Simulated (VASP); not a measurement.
# Al32P (a cell with a defect) in VASP: further runs, part 2 of 2

VASP 6.6.1.

**3. Single point, PBE**

Contents of INCAR:

```
SYSTEM = Al32P
PREC = Accurate ; ENCUT = 520
EDIFF = 1E-6 ; ISMEAR = -1
SIGMA = 0.1 ; LREAL = Auto
LASPH = .True. ; NELM = 100
ALGO = Normal ; ISIF = 2
LWAVE = .False. ; LCHARG = .False.
GGA = PE ; NBANDS = 72
```

Contents of KPOINTS:

```
Automatic mesh
0
Gamma
  2 2 2
  0 0 0
```

Contents of POSCAR:

```
Al32P
1.0
    8.1000000000      0.0000000000      0.0000000000
    0.0000000000      8.1000000000      0.0000000000
    0.0000000000      0.0000000000      8.1000000000
Al P
32 1
Direct
    0.4845061728      0.0067160494     -0.0133827160
    0.7475308642      0.2376543210     -0.0092345679
    0.7625802469      0.0023950617      0.2666543210
   -0.0153580247      0.0157530864     -0.0100123457
    0.2722962963      0.2481481481     -0.0076296296
    0.4976296296      0.5074938272     -0.0115802469
    0.7258024691      0.7459135802      0.0336543210
    0.2475555556      0.0068518519      0.2695925926
    0.5094074074      0.2062592593      0.2915185185
    0.7745925926      0.4783703704      0.2459876543
    0.5000617284     -0.0217283951      0.5313456790
    0.7595432099      0.2565061728      0.5263580247
    0.7106419753     -0.0208888889      0.7225679012
   -0.0020370370      0.5004197531     -0.0335061728
    0.2548271605      0.7750123457     -0.0147407407
   -0.0131975309      0.2181234568      0.2521358025
    0.1867037037      0.4452962963      0.2342962963
    0.4970370370      0.8470864198      0.2413209877
    0.0145061728     -0.0039876543      0.5211851852
    0.2527037037      0.2384691358      0.4946419753
    0.5417160494      0.4881728395      0.5288148148
    0.7674444444      0.7361358025      0.4593333333
    0.2512592593     -0.0231358025      0.7635925926
    0.5157407407      0.2129753086      0.7513950617
    0.7755802469      0.4759629630      0.7523827160
    0.0132098765      0.7402716049      0.2259012346
    0.0114197531      0.5226790123      0.5021728395
    0.2195802469      0.7841728395      0.5060987654
    0.0405555556      0.2335185185      0.7294814815
    0.2532962963      0.5046419753      0.7625308642
    0.5068765432      0.7394444444      0.7420864198
    0.0041975309      0.7632592593      0.7334444444
    0.3827407407      0.5971234568      0.3114691358
```

Potentials or basis: VASP PAW PBE potentials, release 64 (Al, P).

The run is started by

```console
$ cat potpaw_PBE.64/Al/POTCAR potpaw_PBE.64/P/POTCAR > POTCAR
$ mpirun -np 1 vasp_std > vasp.out
```

Run time: 2.9 min. Hardware: 1 thread of Intel Xeon 6975P-C (Granite Rapids), shared host; peak memory 0.55 GiB.

The run converged. Its results:

```
Free energy            : -119.8567 eV
Pressure               : 7.8 GPa
Largest force          : 4.045 eV/Å
Band gap on the k mesh : zero (an odd number of electrons rules out a gap without spin polarisation)
```

Forces on the atoms (eV/Å):
```
Al   0.794  0.139 -0.117
Al  -0.169  0.264  0.287
Al   0.631 -0.038 -0.025
Al   0.283 -0.786 -0.111
Al  -0.512 -0.030 -0.064
Al   0.290 -0.490  0.516
Al   0.759  0.096 -0.921
Al  -1.558  0.565 -0.924
Al   0.264  0.959 -0.908
Al  -0.439 -0.171 -0.131
Al  -1.614  0.318 -1.603
Al   0.768 -0.905 -0.992
Al   3.501 -0.414  1.984
Al   0.217  0.167  0.710
Al  -0.533 -1.277  1.011
Al  -0.182 -0.035  0.273
Al  -1.402 -0.839 -1.102
Al   0.691 -1.418  0.338
Al  -1.800  1.160 -1.006
Al   0.411  0.565  0.507
Al  -0.711 -0.133  0.044
Al  -0.409  0.359  0.712
Al   0.134  1.517 -0.744
Al  -1.173  1.904 -0.152
Al  -0.347  0.886  0.203
Al  -0.066  0.375 -0.115
Al   0.002 -0.910  0.330
Al   1.902 -1.828 -0.459
Al  -0.758  0.722  1.024
Al   0.261 -0.086 -0.829
Al  -0.139 -0.793  0.399
Al  -1.184 -0.819  1.319
P    2.091  0.976  0.547
```

Stress tensor (GPa, compression positive):
```
 8.46  0.62  1.16
 0.62  8.66 -0.44
 1.16 -0.44  6.40
```

Levels at points of the mesh, in eV from the Fermi level:
```csv
k point,band 47,band 48,band 49,band 50,band 51,band 52,band 53,band 54
"(0.00, 0.00, 0.00)",-0.43,-0.36,-0.04,0.00,0.32,0.34,0.54,0.71
"(0.50, 0.00, 0.00)",-0.53,-0.43,-0.33,-0.17,-0.09,-0.06,0.07,0.41
"(0.00, 0.50, 0.00)",-0.50,-0.46,-0.18,-0.14,-0.06,0.01,0.22,0.48
"(0.00, 0.00, 0.50)",-0.51,-0.41,-0.32,-0.21,-0.18,0.03,0.12,0.31
"(0.50, 0.50, 0.00)",-0.59,-0.34,-0.04,0.23,0.50,0.54,0.71,0.85
"(0.00, 0.50, 0.50)",-0.53,-0.28,0.06,0.41,0.43,0.57,0.68,0.77
"(0.50, 0.00, 0.50)",-0.56,-0.30,-0.08,0.20,0.40,0.56,0.73,0.85
"(0.50, 0.50, 0.50)",-0.73,-0.72,-0.69,-0.64,-0.52,-0.45,-0.40,-0.31
```

Caveat: the k points lie up to 0.39 Å⁻¹ apart, too coarse for converged energies and pressures of a metal.

**4. Single point, PBE**

Contents of INCAR:

```
PREC = Accurate
ENCUT = 520
EDIFF = 1E-7
ISMEAR = -1
SIGMA = 0.1
LREAL = Auto
LASPH = T
NELM = 60
ALGO = Normal
ISIF = 2
LWAVE = F
LCHARG = F
GGA = PE
NBANDS = 72
```

Contents of KPOINTS:

```
regular mesh
0
Gamma
  2 2 2
```

Contents of POSCAR:

```
Al32P
1.0
    8.1000000000      0.0000000000      0.0000000000
    0.0000000000      8.1000000000      0.0000000000
    0.0000000000      0.0000000000      8.1000000000
Al P
32 1
Direct
    0.5210370370     -0.0097037037     -0.0222962963
    0.7863086420      0.2343703704      0.0017037037
    0.7540493827      0.0017777778      0.2590123457
    0.0218024691     -0.0177777778     -0.0066049383
    0.2111358025      0.2643703704     -0.0056543210
    0.5212716049      0.4509629630     -0.0199259259
    0.7742345679      0.7468395062     -0.0086419753
    0.2108148148      0.0305679012      0.2449135802
    0.4562592593      0.2619506173      0.2351111111
    0.7431234568      0.4736172840      0.2707654321
    0.4782345679     -0.0054320988      0.4995061728
    0.7692962963      0.2449629630      0.4907037037
    0.7781604938     -0.0079012346      0.7735061728
    0.0212469136      0.5152962963     -0.0395555556
    0.2572222222      0.7837037037      0.0057530864
   -0.0139259259      0.2175061728      0.2429259259
    0.1655432099      0.4657777778      0.2548271605
    0.4839382716      0.8384444444      0.2556790123
    0.0213950617      0.0037407407      0.5156543210
    0.2429382716      0.2695185185      0.4716543210
    0.5206049383      0.4682839506      0.5322098765
    0.7694444444      0.7580370370      0.4715679012
    0.2594938272     -0.0211481481      0.7562592593
    0.4778024691      0.2244691358      0.7435061728
    0.7706172840      0.4814074074      0.7815308642
    0.0185432099      0.7405802469      0.2638518519
    0.0082345679      0.5311728395      0.5374074074
    0.2863209877      0.7282469136      0.5112716049
    0.0322098765      0.2312098765      0.7536913580
    0.2703333333      0.5161851852      0.7627407407
    0.5015802469      0.7563333333      0.7425432099
    0.0440246914      0.7420740741      0.7500987654
    0.4344074074      0.5653086420      0.2415185185
```

The run is started by

```console
$ cat potpaw_PBE.64/Al/POTCAR potpaw_PBE.64/P/POTCAR > POTCAR
$ mpirun -np 1 vasp_std > vasp.out
```

It took 3.4 min on 1 thread of Intel Xeon 6975P-C (Granite Rapids), shared host; peak memory 0.55 GiB.

It converged, with:

```
Free energy            : -120.0273 eV
Pressure               : 7.7 GPa
Largest force          : 2.394 eV/Å
Band gap on the k mesh : zero (an odd number of electrons rules out a gap without spin polarisation)
```

Forces in eV/Å, atoms in the order of the input:
```
Al  -0.055  0.659  0.218
Al  -0.808  0.226 -0.152
Al   0.109  0.012 -0.475
Al  -1.128  0.383  0.076
Al   1.664 -0.609  0.384
Al  -0.097  0.611 -0.457
Al  -0.300 -0.332  0.561
Al   1.778 -1.576  0.289
Al   1.106 -1.329  0.045
Al   0.595  0.602 -0.736
Al   0.618  1.522  1.345
Al  -0.329 -0.420  1.082
Al  -0.267  0.018 -1.313
Al  -0.294 -0.071  1.549
Al   0.753 -1.484  0.472
Al  -1.261  0.766  0.457
Al  -0.230  0.972 -0.694
Al   0.245 -0.174 -1.315
Al  -0.293 -0.535 -0.298
Al  -0.148 -0.767  2.100
Al   0.347  0.464 -0.067
Al  -0.551 -0.194  1.112
Al   0.215  1.056 -0.399
Al   0.313 -0.092  0.009
Al  -0.510  0.154 -1.323
Al  -0.383  0.818 -0.447
Al  -0.379 -1.412 -0.759
Al  -0.895  0.261 -0.876
Al  -0.830  0.472 -1.084
Al   0.560 -0.898 -0.038
Al   1.278 -0.562  0.551
Al  -1.275  1.377  0.059
P    0.451  0.081  0.124
```

Stress tensor (GPa, compression positive):
```
 7.06  0.01  0.34
 0.01  8.39 -0.27
 0.34 -0.27  7.63
```

Levels at points of the mesh, in eV from the Fermi level:
```
           k point  band 48  band 49  band 50  band 51  band 52  band 53
(0.00, 0.00, 0.00)    -0.24    -0.02     0.09     0.16     0.29     0.37
(0.50, 0.00, 0.00)    -0.52    -0.43    -0.19    -0.11     0.04     0.19
(0.00, 0.50, 0.00)    -0.43    -0.28    -0.15    -0.01     0.02     0.11
(0.00, 0.00, 0.50)    -0.45    -0.29    -0.19    -0.09    -0.06     0.02
(0.50, 0.50, 0.00)    -0.48     0.04     0.12     0.28     0.55     0.64
(0.00, 0.50, 0.50)    -0.52    -0.12     0.17     0.37     0.57     0.73
(0.50, 0.00, 0.50)    -0.40     0.10     0.16     0.36     0.47     0.65
(0.50, 0.50, 0.50)    -0.70    -0.63    -0.58    -0.49    -0.40    -0.36
```

Caveat: the k points lie up to 0.39 Å⁻¹ apart, too coarse for converged energies and pressures of a metal.

**5. The runs side by side**

| cell | gap on the mesh (eV) | pressure (GPa) | largest force (eV/Å) |
| --- | --- | --- | --- |
| as given, atomic positions A | none | 9.5 | 3.58 |
| as given, atomic positions B | none | 7.8 | 4.05 |
| as given, atomic positions C | none | 7.7 | 2.39 |

Alike in all rows: task single point; level PBE; potentials or basis VASP PAW PBE potentials, release 64 (Al, P); no spin polarisation; k mesh 2 × 2 × 2; cutoff (eV) 520; smearing fermi-dirac 0.1 eV.

Caveats: all runs use coarse meshes; the atoms stand as in a frame of molecular dynamics (at least some runs).

Total energies depend on the potentials used, so only differences within one code and one set of settings carry meaning.
